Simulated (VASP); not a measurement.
# Ge (Fd-3m) in VASP: elastic constants with PBEsol

Aim: the elastic constants of Ge with PBEsol.

All numbers are computed with VASP 6.6.1; they aren't measurements. Logs are shortened: lines on timing, memory, paths and dates and some standing lists are left out, and cuts for length are marked.

## Step 1: The cell of the first run

Symmetry: Fd-3m, No. 227, cubic system. The conventional cell has a = 5.391 Å, b = 5.391 Å, c = 5.391 Å, α = 90.00°, β = 90.00°, γ = 90.00°. Within 3.1 Å of Ge (site symmetry -43m) lie 4 Ge at 2.33 Å.

## Step 2: Elastic constants, PBEsol

The input, INCAR:

```
SYSTEM = Ge
PREC     = Accurate       ! precision mode
ENCUT    = 600            ! plane-wave cutoff, eV
EDIFF    = 1E-8           ! SCF threshold, eV
ISMEAR   = -1             ! smearing method
SIGMA    = 0.05           ! smearing width, eV
LREAL    = .FALSE.        ! projectors in reciprocal space
LASPH    = .TRUE.         ! aspherical terms in the spheres
NELM     = 100            ! most SCF steps
ALGO     = Normal         ! electronic algorithm
ISIF     = 3              ! what is computed and relaxed
LWAVE    = .FALSE.        ! write WAVECAR
LCHARG   = .FALSE.        ! write CHGCAR
GGA      = PS             ! functional
IBRION   = 6              ! ionic algorithm
NFREE    = 2            
POTIM    = 0.015          ! step
NSW      = 1              ! ionic steps
```

The input, KPOINTS:

```
regular mesh
0
G
  14 14 14
  0 0 0
```

The input, POSCAR:

```
Ge
1.0
    0.0000000000      2.6956558040      2.6956558040
    2.6956558040      0.0000000000      2.6956558040
    2.6956558040      2.6956558040      0.0000000000
Ge
2
Direct
    0.5000000000      0.5000000000      0.5000000000
    0.7500000000      0.7500000000      0.7500000000
```

Potentials or basis: VASP PAW PBE potentials, release 64 (Ge_d).

Started as:

```console
> cat potpaw_PBE.64/Ge_d/POTCAR > POTCAR
> mpirun -np 1 vasp_std > vasp.out
```

OUTCAR:

```text
SYSTEM = Ge
   PREC = Accurate
   ENCUT = 600
   EDIFF = 1E-8
   ISMEAR = -1
   LREAL = .FALSE.
   LASPH = .TRUE.
   NELM = 100
   ISIF = 3
   GGA = PS
   IBRION = 6
   NFREE = 2
   POTIM = 0.015
   NSW = 1

 ion  position               nearest neighbor table
   1  0.500  0.500  0.500-   2 2.33   2 2.33   2 2.33   2 2.33
   2  0.750  0.750  0.750-   1 2.33   1 2.33   1 2.33   1 2.33

  LATTYP: Found a face centered cubic cell.
 ALAT       =     5.3913116080

  Lattice vectors:

 A1 = (   0.0000000000,   2.6956558040,   2.6956558040)
 A2 = (   2.6956558040,   0.0000000000,   2.6956558040)
 A3 = (   2.6956558040,   2.6956558040,   0.0000000000)

Analysis of symmetry for initial positions (statically):
=====================================================================
 Subroutine PRICEL returns:
 Original cell was already a primitive cell.

 Routine SETGRP: Setting up the symmetry group for a
 face centered cubic supercell.

 Subroutine GETGRP returns: Found 48 space group operations
 (whereof 24 operations were pure point group operations)
 out of a pool of 48 trial point group operations.

The static configuration has the point symmetry T_d .
 The point group associated with its full space group is O_h .

Analysis of symmetry for dynamics (positions and initial velocities):
=====================================================================
 Subroutine PRICEL returns:
 Original cell was already a primitive cell.

 Routine SETGRP: Setting up the symmetry group for a
 face centered cubic supercell.

 Subroutine GETGRP returns: Found 48 space group operations
 (whereof 24 operations were pure point group operations)
 out of a pool of 48 trial point group operations.

The dynamic configuration has the point symmetry T_d .
 The point group associated with its full space group is O_h .

 Subroutine INISYM returns: Found 48 space group operations
 (whereof 24 operations are pure point group operations),
 and found     1 'primitive' translations

----------------------------------------------------------------------------------------

                                     Primitive cell

  volume of cell :      39.1763

  direct lattice vectors                    reciprocal lattice vectors
     0.000000000  2.695655804  2.695655804    -0.185483621  0.185483621  0.185483621
     2.695655804  0.000000000  2.695655804     0.185483621 -0.185483621  0.185483621
     2.695655804  2.695655804  0.000000000     0.185483621  0.185483621 -0.185483621

  length of vectors
     3.812232998  3.812232998  3.812232998     0.321267056  0.321267056  0.321267056

  position of ions in fractional coordinates (direct lattice)
     0.500000000  0.500000000  0.500000000
     0.750000000  0.750000000  0.750000000

  ion indices of the primitive-cell ions
   primitive index   ion index
                 1           1
                 2           2

----------------------------------------------------------------------------------------

 KPOINTS: regular mesh

[... 106 lines left out ...]

 number of electron      28.0000020 magnetization

 Free energy of the ion-electron system (eV)
  ---------------------------------------------------
  ext. energy  EPLUGINS =         0.00000000
  ---------------------------------------------------
  free energy    TOTEN  =        -9.61255547 eV

  energy without entropy =       -9.61240752  energy(sigma->0) =       -9.61248149

------------------------ aborting loop because EDIFF is reached ----------------------------------------

  FORCE on cell =-STRESS in cart. coord.  units (eV):
  Direction    XX          YY          ZZ          XY          YZ          ZX
  --------------------------------------------------------------------------------------
  -------------------------------------------------------------------------------------
  Total        3.6476538      3.6476538      3.6476538      0.0000000      0.0000000     -0.0000000
  in kB      149.1766620    149.1766620    149.1766620      0.0000000      0.0000000     -0.0000000
  external PRESSURE =     149.1766620 kB  Pullay stress =       0.0000000 kB
[... 89 lines left out ...]
  FREE ENERGIE OF THE ION-ELECTRON SYSTEM (eV)
  ---------------------------------------------------
  free  energy   TOTEN  =        -9.5528156339 eV

  energy  without entropy=       -9.5525858788  energy(sigma->0) =       -9.55270076

[... ionic steps 4 to 12 ...]

--------------------------------------- Ionic step       13  -------------------------------------------

 number of electron      28.0000016 magnetization

------------------------ aborting loop because EDIFF is reached ----------------------------------------
[... 67 lines left out ...]
--------------------------------------- Ionic step       15  -------------------------------------------

 number of electron      28.0000014 magnetization

 Free energy of the ion-electron system (eV)
  ---------------------------------------------------
  ext. energy  EPLUGINS =         0.00000000
  ---------------------------------------------------
  free energy    TOTEN  =        -9.61083257 eV

  energy without entropy =       -9.61066373  energy(sigma->0) =       -9.61074815

 E-fermi :   6.5100     XC(G=0): -10.8350

 val. band max:        6.4647153120   @ k =   0.0000   0.0000   0.0000
 cond. band min:       6.6418385139   @ k =   0.0000   0.4286   0.4286
 fundamental gap:      0.1771232019
 Fermi energy:         6.5100026979

 k-point     1 :       0.0000    0.0000    0.0000
  band No.  band energies     occupation
      1     -18.6505      2.00000
      2     -18.6457      2.00000
      3     -18.6403      2.00000
      4     -18.5962      2.00000
      5     -18.5961      2.00000
      6     -18.2929      2.00000
[... 481 lines left out ...]
      5     -18.5190      2.00000
      6     -18.3831      2.00000
[... 10 lines left out ...]
     17      11.3917      0.00000
     18      11.6501      0.00000

 [... further k-points ...]

------------------------ aborting loop because EDIFF is reached ----------------------------------------

  FORCE on cell =-STRESS in cart. coord.  units (eV):
  Direction    XX          YY          ZZ          XY          YZ          ZX
  --------------------------------------------------------------------------------------
  -------------------------------------------------------------------------------------
  Total        3.6434473      3.6475617      3.6475617      0.0000000     -0.2242890      0.0000000
  in kB      149.0046317    149.1728963    149.1728963      0.0000000     -9.1726589      0.0000000
  external PRESSURE =     149.1168081 kB  Pullay stress =       0.0000000 kB
[... 17 lines left out ...]
  FREE ENERGIE OF THE ION-ELECTRON SYSTEM (eV)
  ---------------------------------------------------
  free  energy   TOTEN  =        -9.6108325719 eV

  energy  without entropy=       -9.6106637334  energy(sigma->0) =       -9.61074815

 INTERNAL STRAIN TENSORS FROM STRAINED CELLS
 ============================================

 INTERNAL STRAIN TENSOR FOR ION    1 for displacements in x,y,z  (eV/Angst):
          X           Y           Z          XY          YZ          ZX
  --------------------------------------------------------------------------------
  x     0.00000    -0.00000    -0.00000     0.00000    14.95746     0.00000
  y    -0.00000     0.00000    -0.00000     0.00000    -0.00000    14.96048
  z    -0.00000    -0.00000    -0.00000    14.95602    -0.00000     0.00000

 INTERNAL STRAIN TENSORS FROM DISPLACED ATOMS
 ============================================

 INTERNAL STRAIN TENSOR FOR ION    1 for displacements in x,y,z  (eV/Angst):
          X           Y           Z          XY          YZ          ZX
  --------------------------------------------------------------------------------
  x     0.00000     0.00000     0.00000     0.00000    14.95270     0.00000
  y     0.00000    -0.00000     0.00000     0.00000     0.00000    14.95270
  z     0.00000     0.00000     0.00000    14.95270     0.00000     0.00000

 INTERNAL STRAIN TENSOR FOR ION    2 for displacements in x,y,z  (eV/Angst):
          X           Y           Z          XY          YZ          ZX
  --------------------------------------------------------------------------------
  x    -0.00000     0.00000     0.00000     0.00000   -14.95270     0.00000
  y     0.00000     0.00000     0.00000     0.00000     0.00000   -14.95270
  z     0.00000     0.00000    -0.00000   -14.95270     0.00000     0.00000

 Eigenvectors and eigenvalues of the dynamical matrix
 ----------------------------------------------------

   1 f  =   10.136512 THz    63.689584 2PiTHz  338.117650 cm-1    41.921227 meV
             X         Y         Z           dx          dy          dz
      2.695656  2.695656  2.695656     0.000000   -0.707107    0.000000
      4.043484  4.043484  4.043484     0.000000    0.707107    0.000000
[... 21 lines left out ...]
   6 f  =    0.000000 THz     0.000000 2PiTHz    0.000000 cm-1     0.000000 meV
             X         Y         Z           dx          dy          dz
      2.695656  2.695656  2.695656     0.000000    0.000000    0.707107
      4.043484  4.043484  4.043484     0.000000    0.000000    0.707107

--------------------------------------------------------------------------------------------------------

 ELASTIC MODULI CONTR FROM IONIC RELAXATION (kBar)
 Direction    XX          YY          ZZ          XY          YZ          ZX
 --------------------------------------------------------------------------------
 XX          -0.0000      0.0000      0.0000      0.0000     -0.0000      0.0000
 YY           0.0000     -0.0000      0.0000      0.0000      0.0000      0.0000
 ZZ           0.0000      0.0000     -0.0000     -0.0000      0.0000      0.0000
 XY           0.0000      0.0000     -0.0000   -599.0795      0.0000      0.0000
 YZ          -0.0000      0.0000      0.0000      0.0000   -599.0795      0.0000
 ZX           0.0000      0.0000      0.0000      0.0000      0.0000   -599.0795
 --------------------------------------------------------------------------------

 TOTAL ELASTIC MODULI (kBar)
 Direction    XX          YY          ZZ          XY          YZ          ZX
 --------------------------------------------------------------------------------
 XX        1658.0933    924.0189    924.0189      0.0000     -0.0000      0.0000
 YY         924.0189   1658.0933    924.0189      0.0000     -0.0000      0.0000
 ZZ         924.0189    924.0189   1658.0933     -0.0000      0.0000      0.0000
 XY           0.0000      0.0000     -0.0000    712.0169      0.0000     -0.0000
 YZ          -0.0000     -0.0000      0.0000      0.0000    712.0169     -0.0000
 ZX           0.0000      0.0000      0.0000     -0.0000     -0.0000    712.0169
 --------------------------------------------------------------------------------
```

Run time: 1.8 h. Hardware: 1 thread of Oxide Virtual Turin-like, shared host; peak memory 0.89 GiB.

Results:

| Item | Value |
| --- | --- |
| Elastic constants C11, C12, C44 | 181, 107, 71 GPa |
| Voigt bulk modulus | 132 GPa |
| Highest phonon frequency at Γ | 338 cm⁻¹ |

Phonon frequencies in cm⁻¹ (negative: imaginary):
```
              q point        frequencies
(0.000, 0.000, 0.000)  0 0 0 338 338 338
```

Elastic tensor in Voigt notation (GPa, in the Cartesian axes of the cell as first typed):
```
181 107 107   0   0   0
107 181 107   0   0   0
107 107 181   0   0   0
  0   0   0  71   0   0
  0   0   0   0  71   0
  0   0   0   0   0  71
```

Clamped-ion elastic tensor (GPa):
```
181 107 107   0   0   0
107 181 107   0   0   0
107 107 181   0   0   0
  0   0   0 131   0   0
  0   0   0   0 131   0
  0   0   0   0   0 131
```

Note on the elastic constants: the cell is under a pressure of 14.9 GPa, the mean of the first three numbers on the first "in kB" line of OUTCAR. By the convention of its IBRION = 6 tables, VASP leaves the pressure out of the nine constants of the upper-left block (C11, C12, …, C33). The slopes of stress against strain, which give the moduli and decide stability, include it. So 14.9 GPa was added to those nine, and the others, such as C44, are unchanged. That makes C11 181 GPa in place of 166, and the Voigt bulk modulus 132 GPa in place of 117. The table in the OUTCAR excerpt is as VASP printed it.

Caveat: the cell is under stress, which shifts elastic constants; the PAW data sets were made with another functional, which shifts forces and pressure a little.
